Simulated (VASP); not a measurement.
# B2SbAs: single point with PBE

The system is B2SbAs.

```xyz
4
Lattice="3.5471 0.0000 0.0000 0.0000 3.5471 0.0000 0.0000 0.0000 5.0342" Properties=species:S:1:pos:R:3 pbc="T T T"
As    0.0000    0.0000    0.0000
B     0.0000    1.7735    3.8758
B     1.7735    0.0000    1.1584
Sb    1.7735    1.7735    2.5171
```

* Program: VASP 6.6.1
* Task: single point
* Functional: PBE
* Potentials or basis: VASP PAW PBE potentials, release 64 (As, B, Sb)
* Cutoff: 500 eV
* k mesh: 4 × 4 × 2
* Occupations: gaussian, width 0.01 eV
* Spin: no spin polarisation
* Dipole correction: no
* Further INCAR settings: ALGO = Normal; EDIFF = 1e-06; NBANDS = 16

The pressure is 2.5 GPa. The largest force is 0.106 eV/Å and the band gap on the k mesh is 0.88 eV.

Forces on the atoms (eV/Å):
```
As   0.000  0.000  0.000
B    0.000  0.000  0.106
B    0.000  0.000 -0.106
Sb   0.000  0.000  0.000
```

Stress tensor (GPa, compression positive):
```
2.95 0.00 0.00
0.00 2.95 0.00
0.00 0.00 1.46
```

Levels at points of the mesh, in eV from the valence-band top:
| k point | band 4 | band 5 | band 6 | band 7 | band 8 | band 9 | band 10 | band 11 | band 12 | band 13 |
| --- | --- | --- | --- | --- | --- | --- | --- | --- | --- | --- |
| (0.00, 0.00, 0.00) | -4.03 | -4.03 | -0.14 | 0.00 | 0.00 | 0.88 | 1.10 | 3.01 | 3.01 | 3.06 |
| (0.50, 0.00, 0.00) | -6.27 | -4.90 | -4.87 | -2.57 | -1.34 | 2.30 | 3.70 | 5.23 | 5.52 | 5.59 |
| (0.50, 0.50, 0.00) | -8.39 | -4.29 | -3.95 | -3.95 | -3.53 | 0.93 | 0.93 | 1.28 | 1.34 | 9.65 |
| (0.00, 0.00, 0.50) | -3.87 | -3.21 | -3.21 | -2.05 | -2.05 | 1.16 | 1.29 | 3.56 | 4.21 | 6.37 |
| (0.50, 0.00, 0.50) | -8.36 | -2.50 | -1.93 | -1.72 | -1.15 | 1.39 | 2.59 | 3.87 | 4.31 | 4.48 |
| (0.50, 0.50, 0.50) | -8.00 | -5.24 | -5.24 | -5.04 | -4.79 | 4.45 | 4.45 | 4.91 | 5.32 | 5.80 |

It took 9 s on 1 thread of Intel Xeon 8481C, with other jobs on the host, peak memory 0.18 GiB.

Caveat: the k points lie up to 0.62 Å⁻¹ apart; spin-orbit coupling is left out, which moves the levels of the heavy elements. A k mesh can miss the band edges.
